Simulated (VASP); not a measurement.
A run of VASP 6.6.1:

Contents of INCAR:

```
SYSTEM = Nb
  ALGO = Fast
  EDIFF = 1E-6
  ENCUT = 520
  GGA = PS
  ISIF = 2
  ISMEAR = 0
  LASPH = .True.
  LCHARG = .True.
  LELF = .True.
  LREAL = .False.
  LVHAR = .True.
  LWAVE = .False.
  NBANDS = 12
  NELM = 60
  PREC = Accurate
  SIGMA = 0.15
```

Contents of KPOINTS:

```
k-points
0
Gamma
  22 22 22
  0 0 0
```

POSCAR

```
Nb
1.0
    0.0000000000      2.0488624825      2.2537487308
    2.0488624825      0.0000000000      2.2537487308
    2.0488624825      2.0488624825      0.0000000000
Nb
1
Direct
    0.0000000000      0.0000000000      0.0000000000
```

Potentials or basis: VASP PAW PBE potentials, release 64 (Nb_sv).

The run is started by

```console
$ cat potpaw_PBE.64/Nb_sv/POTCAR > POTCAR
$ mpirun -np 1 vasp_std > vasp.out
```

Hardware: 1 thread of Intel(R) Xeon(R) Platinum 8488C (Sapphire Rapids), on a shared host.

Question: Estimate the wall time of this run.

Answer: Wall time 2.3 min on 1 thread of Intel(R) Xeon(R) Platinum 8488C (Sapphire Rapids), on a shared host, peak memory 0.29 GiB. Counts: scf iterations 20, k points 834.
